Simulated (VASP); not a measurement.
# Rh (Fm-3m) in VASP: single point with r2SCAN

Aim: the single point of Rh with r2SCAN.

Program: VASP 6.6.1. These are calculated values, not measurements. Logs are shortened: lines on timing, memory, paths and dates and some standing lists are left out, and cuts for length are marked.

## (1) The cell of the first run

Symmetry: Fm-3m, No. 225, cubic system. Conventional cell: a = 3.851 Å, b = 3.851 Å, c = 3.851 Å, α = 90.00°, β = 90.00°, γ = 90.00°. Rh (site symmetry m-3m) has 12 Rh at 2.72 Å within 3.6 Å.

## (2) Single point, r2SCAN

The input, POSCAR:

```
Rh
1.0
    0.0000000000      1.9255020000      1.9255020000
    1.9255020000      0.0000000000      1.9255020000
    1.9255020000      1.9255020000      0.0000000000
Rh
1
Direct
    0.0000000000      0.0000000000      0.0000000000
```

The input, INCAR.step1:

```
PREC = Accurate
ENCUT = 550
ISMEAR = 1
SIGMA = 0.052
LREAL = False
LASPH = True
NELM = 120
NBANDS = 14
GGA = PE
ALGO = Normal
EDIFF = 1E-5
LWAVE = True
LCHARG = False
GGA_COMPAT = False
```

The input, INCAR.step2:

```
PREC = Accurate
ENCUT = 550
EDIFF = 1E-6
ISMEAR = 1
SIGMA = 0.052
LREAL = False
LASPH = True
NELM = 120
ALGO = Normal
ISIF = 2
LWAVE = False
LCHARG = True
METAGGA = R2SCAN
LMIXTAU = True
LELF = True
LVHAR = True
NBANDS = 14
ISTART = 1
GGA_COMPAT = False
```

The input, KPOINTS:

```
Automatic mesh
0
Gamma
  11 11 11
```

Potentials or basis: VASP PAW PBE potentials, release 64 (Rh_pv).

On the command line:

```
> cat potpaw_PBE.64/Rh_pv/POTCAR > POTCAR
> cp INCAR.step1 INCAR
> mpirun -np 1 vasp_std > vasp.out
> cp INCAR.step2 INCAR
> mpirun -np 1 vasp_std > vasp.out
```

OUTCAR:

```text
PREC = Accurate
   ENCUT = 550
   EDIFF = 1E-6
   ISMEAR = 1
   LREAL = False
   LASPH = True
   NELM = 120
   ISIF = 2
   METAGGA = R2SCAN
   ISTART = 1

 ion  position               nearest neighbor table
   1  0.000  0.000  0.000-

  LATTYP: Found a face centered cubic cell.
 ALAT       =     3.8510040000

  Lattice vectors:

 A1 = (   0.0000000000,   1.9255020000,   1.9255020000)
 A2 = (   1.9255020000,   0.0000000000,   1.9255020000)
 A3 = (   1.9255020000,   1.9255020000,   0.0000000000)

Analysis of symmetry for initial positions (statically):
=====================================================================
 Subroutine PRICEL returns:
 Original cell was already a primitive cell.

 Routine SETGRP: Setting up the symmetry group for a
 face centered cubic supercell.

 Subroutine GETGRP returns: Found 48 space group operations
 (whereof 48 operations were pure point group operations)
 out of a pool of 48 trial point group operations.

The static configuration has the point symmetry O_h .

Analysis of symmetry for dynamics (positions and initial velocities):
=====================================================================
 Subroutine PRICEL returns:
 Original cell was already a primitive cell.

 Routine SETGRP: Setting up the symmetry group for a
 face centered cubic supercell.

 Subroutine GETGRP returns: Found 48 space group operations
 (whereof 48 operations were pure point group operations)
 out of a pool of 48 trial point group operations.

The dynamic configuration has the point symmetry O_h .

 Subroutine INISYM returns: Found 48 space group operations
 (whereof 48 operations are pure point group operations),
 and found     1 'primitive' translations

----------------------------------------------------------------------------------------

                                     Primitive cell

  volume of cell :      14.2778

  direct lattice vectors                    reciprocal lattice vectors
     0.000000000  1.925502000  1.925502000    -0.259672543  0.259672543  0.259672543
     1.925502000  0.000000000  1.925502000     0.259672543 -0.259672543  0.259672543
     1.925502000  1.925502000  0.000000000     0.259672543  0.259672543 -0.259672543

  length of vectors
     2.723071043  2.723071043  2.723071043     0.449766037  0.449766037  0.449766037

  position of ions in fractional coordinates (direct lattice)
     0.000000000  0.000000000  0.000000000

  ion indices of the primitive-cell ions
   primitive index   ion index
                 1           1

----------------------------------------------------------------------------------------

 KPOINTS: Automatic mesh

Automatic generation of k-mesh.
 Grid dimensions read from file:
 generate k-points for:   11   11   11

 Generating k-lattice:

  Cartesian coordinates                     Fractional coordinates (reciprocal lattice)
    -0.023606595  0.023606595  0.023606595     0.090909091  0.000000000  0.000000000
     0.023606595 -0.023606595  0.023606595     0.000000000  0.090909091  0.000000000
     0.023606595  0.023606595 -0.023606595     0.000000000  0.000000000  0.090909091

  Length of vectors
     0.040887822  0.040887822  0.040887822

  Shift w.r.t. Gamma in fractional coordinates (k-lattice)
     0.000000000  0.000000000  0.000000000

 Subroutine IBZKPT returns following result:
 ===========================================

 Found     56 irreducible k-points:

 Following reciprocal coordinates:
            Coordinates               Weight
  0.000000  0.000000  0.000000      1.000000
  0.090909  0.000000  0.000000      8.000000
  0.181818  0.000000  0.000000      8.000000
  0.272727  0.000000  0.000000      8.000000
  0.363636  0.000000  0.000000      8.000000
  0.454545  0.000000  0.000000      8.000000
[... 16 lines left out ...]
 -0.272727  0.181818  0.000000     24.000000
 -0.181818  0.181818  0.000000     12.000000
 [... further k-points ...]
   k-points           NKPTS =     56   k-points in BZ     NKDIM =     56   number of bands    NBANDS=     14
   number of dos      NEDOS =    301   number of ions     NIONS =      1
   total plane-waves  NPLWV =  13824
   dimension x,y,z NGX =    24 NGY =   24 NGZ =   24
   dimension x,y,z NGXF=    48 NGYF=   48 NGZF=   48
   ions per type =               1
   NGX,Y,Z   is equivalent  to a cutoff of  14.65, 14.65, 14.65 a.u.
   NGXF,Y,Z  is equivalent  to a cutoff of  29.30, 29.30, 29.30 a.u.
 SYSTEM =  unknown system
   PREC   = accura    normal or accurate (medium, high low for compatibility)
   ISTART =      1    job   : 0-new  1-cont  2-samecut
   ICHARG =      0    charge: 1-file 2-atom 10-const
   ISPIN  =      1    spin polarized calculation?
   LNONCOLLINEAR =      F non collinear calculations
   LSORBIT =      F    spin-orbit coupling
   LASPH  =      T    aspherical Exc in radial PAW
   ENCUT  =  550.0 eV  40.42 Ry    6.36 a.u.   5.21  5.21  5.21*2*pi/ulx,y,z
   NELM   =    120;   NELMIN=  2; NELMDL=  0     # of ELM steps
   EDIFF  = 0.1E-05   stopping-criterion for ELM
   LREAL  =      F    real-space projection
   EDIFFG = 0.1E-04   stopping-criterion for IOM
   NSW    =      0    number of steps for IOM
   IBRION =     -1    ionic relax: 0-MD 1-quasi-New 2-CG
   NFREE  =      0    steps in history (QN), initial steepest desc. (CG)
   ISIF   =      2    stress and relaxation
   ISYM   =      2    0-nonsym 1-usesym 2-fastsym
   POTIM  = 0.5000    time-step for ionic-motion
   TEBEG  =    0.0;   TEEND  =   0.0 temperature during run
   PSTRESS=    0.0 pullay stress
   NELECT =      15.0000    total number of electrons
   NUPDOWN=      -1.0000    fix difference up-down
   EMIN   =  10.00;   EMAX   =-10.00  energy-range for DOS
   EFERMI =   0.00;   METHOD = LEGACY
   ISMEAR =     1;   SIGMA  =   0.05  broadening in eV -4-tet -1-fermi 0-gaus
   EFERMI_NEDOS =   21; number of points for ismear=-14 and -15
   IALGO  =     38    algorithm
   IMIX   =      4    mixing-type and parameters
     AMIX     =   0.40;   BMIX     =  1.00
     AMIX_MAG =   1.60;   BMIX_MAG =  1.00
  volume/ion in A,a.u.               =      14.28        96.35
  Fermi-wavevector in a.u.,A,eV,Ry     =   1.664248  3.144972 37.684330  2.769720
  Thomas-Fermi vector in A             =   2.750824
   LORBIT       =      0    0 simple, 1 ext, 2 COOP (PROOUT), +10 PAW based schemes
   METAGGA = R2SCAN    functional components
   LHFCALC =     F    Hartree Fock is set to
   AEXX    =    0.0000 exact exchange contribution
   IVDW    =     0    specifies the selected vdW correction
   LEPSILON=     F    determine dielectric tensor
   LRPA    =     F    only Hartree local field effects (RPA)
 non-spin polarized calculation
 Methfessel and Paxton  Order N= 1 SIGMA  =   0.05
  energy-cutoff  :      550.00
  volume of cell :       14.28
 maximum number of plane-waves:       431
 NGX is ok and might be reduce to    24

 number of electron      14.9999998 magnetization

 Free energy of the ion-electron system (eV)
  ---------------------------------------------------
  ext. energy  EPLUGINS =         0.00000000
  ---------------------------------------------------
  free energy    TOTEN  =       -24.11385604 eV

  energy without entropy =      -24.11334762  energy(sigma->0) =      -24.11368657

 E-fermi :  11.0505     XC(G=0): -14.9146

 val. band max:       11.0261606274   @ k =   0.4545   0.2727   0.0909
 cond. band min:      11.0568096329   @ k =   0.3636   0.0000   0.0000
 fundamental gap:      0.0306490054
 Fermi energy:        11.0504692085

 k-point     1 :       0.0000    0.0000    0.0000
  band No.  band energies     occupation
      1     -36.6421      2.00000
      2     -36.6421      2.00000
      3     -36.6421      2.00000
      4       3.1654      2.00000
      5       8.0795      2.00000
      6       8.0795      2.00000
      7       8.0795      2.00000
      8      10.0524      2.00000
      9      10.0524      2.00000
     10      27.7844      0.00000
     11      28.5493      0.00000
     12      33.3158      0.00000
     13      33.3158      0.00000
     14      33.3158      0.00000

 k-point     2 :       0.0909    0.0000    0.0000
  band No.  band energies     occupation
      1     -36.6987      2.00000
      2     -36.6498      2.00000
      3     -36.6498      2.00000
      4       3.4964      2.00000
      5       7.9439      2.00000
      6       8.2017      2.00000
      7       8.2017      2.00000
      8       9.9911      2.00000
      9       9.9911      2.00000
     10      28.2243      0.00000
     11      28.5492      0.00000
     12      31.6906      0.00000
     13      33.7777      0.00000
     14      33.7777      0.00000

 k-point     3 :       0.1818    0.0000    0.0000
  band No.  band energies     occupation
      1     -36.8489      2.00000
      2     -36.6704      2.00000
      3     -36.6704      2.00000
      4       4.3505      2.00000
      5       7.7428      2.00000
      6       8.4169      2.00000
      7       8.4169      2.00000
      8       9.9805      2.00000
      9       9.9805      2.00000
     10      28.5463      0.00000
     11      28.6755      0.00000
     12      29.3433      0.00000
     13      35.0215      0.00000
     14      35.0215      0.00000

 k-point     4 :       0.2727    0.0000    0.0000
  band No.  band energies     occupation
      1     -37.0423      2.00000
      2     -36.6972      2.00000
      3     -36.6972      2.00000
      4       5.1058      2.00000
      5       8.2019      2.00000
      6       8.3791      2.00000
      7       8.3791      2.00000
      8      10.3841      2.00000
      9      10.3841      2.00000
     10      25.8475      0.00000
     11      28.5496      0.00000
     12      29.1276      0.00000
     13      36.1759      0.00000
     14      36.1759      0.00000

 k-point     5 :       0.3636    0.0000    0.0000
  band No.  band energies     occupation
      1     -37.2169      2.00000
      2     -36.7218      2.00000
      3     -36.7218      2.00000
      4       5.1838      2.00000
      5       8.1563      2.00000
      6       8.1563      2.00000
      7       9.8556      2.00000
      8      11.0568      0.79532
      9      11.0568      0.79530
     10      22.7080      0.00000
     11      28.1209      0.00000
[... 276 lines left out ...]
 k-point    22 :      -0.3636    0.1818    0.0000
  band No.  band energies     occupation
      1     -37.2322      2.00000
      2     -36.8881      2.00000
      3     -36.7544      2.00000
      4       5.9916      2.00000
      5       7.4302      2.00000
      6       8.7141      2.00000
      7       8.7497      2.00000
      8      10.9071      2.00068
      9      14.8682      0.00000
     10      21.1759      0.00000
     11      27.2452      0.00000
     12      28.5494      0.00000
     13      30.4608      0.00000
     14      33.0173      0.00000

 k-point    23 :      -0.2727    0.1818    0.0000
  band No.  band energies     occupation
      1     -37.1390      2.00000
      2     -36.8662      2.00000
      3     -36.7218      2.00000
      4       6.2252      2.00000
      5       7.5793      2.00000
      6       7.9914      2.00000
      7       8.8943      2.00000
      8      10.0275      2.00000
      9      13.2043      0.00000
     10      24.3617      0.00000
     11      27.4308      0.00000
     12      28.5496      0.00000
     13      31.1584      0.00000
     14      35.5863      0.00000

 k-point    24 :      -0.1818    0.1818    0.0000
  band No.  band energies     occupation
      1     -37.0245      2.00000
      2     -36.8048      2.00000
      3     -36.6910      2.00000
      4       5.8804      2.00000
      5       7.1876      2.00000
      6       8.2629      2.00000
      7       9.1938      2.00000
      8       9.2049      2.00000
      9      11.7462     -0.00000
     10      27.0313      0.00000
     11      28.3724      0.00000
     12      28.5498      0.00000
     13      32.9181      0.00000
     14      33.9087      0.00000

 [... further k-points ...]

------------------------ aborting loop because EDIFF is reached ----------------------------------------

  FORCE on cell =-STRESS in cart. coord.  units (eV):
  Direction    XX          YY          ZZ          XY          YZ          ZX
  --------------------------------------------------------------------------------------
  -------------------------------------------------------------------------------------
  Total       -0.8021807     -0.8021807     -0.8021807      0.0000000     -0.0000000      0.0000000
  in kB      -90.0162383    -90.0162383    -90.0162383      0.0000000     -0.0000000      0.0000000
  external PRESSURE =     -90.0162383 kB  Pullay stress =       0.0000000 kB

 VOLUME and BASIS-vectors are now :
 -----------------------------------------------------------------------------
  energy-cutoff  :      550.00
  volume of cell :       14.28
      direct lattice vectors                 reciprocal lattice vectors
     0.000000000  1.925502000  1.925502000    -0.259672543  0.259672543  0.259672543
     1.925502000  0.000000000  1.925502000     0.259672543 -0.259672543  0.259672543
     1.925502000  1.925502000  0.000000000     0.259672543  0.259672543 -0.259672543

 POSITION                                       TOTAL-FORCE (eV/Angst)
 -----------------------------------------------------------------------------------
      0.00000      0.00000      0.00000         0.000000      0.000000      0.000000
 -----------------------------------------------------------------------------------
    total drift:                                0.000000      0.000000     -0.000000

  FREE ENERGIE OF THE ION-ELECTRON SYSTEM (eV)
  ---------------------------------------------------
  free  energy   TOTEN  =       -24.1138560428 eV

  energy  without entropy=      -24.1133476192  energy(sigma->0) =      -24.11368657
```

Run time: 51 s. Hardware: 1 thread of Intel Xeon (Emerald Rapids), shared host; peak memory 0.14 GiB.

Results:

```yaml
Free_energy: -24.1139 eV
Pressure: -9.0 GPa
Band_gap_on_the_k_mesh: zero (an odd number of electrons rules out a gap without spin polarisation)
```

Caveat: the cell stands under tension; an empty level that is flat over the whole mesh can mark a ghost state of the potentials, or a narrow d or f band; the PAW data sets were made with another functional, which shifts forces and pressure a little.

The gap in the log of VASP goes by the Fermi energy; the results here count the filled bands.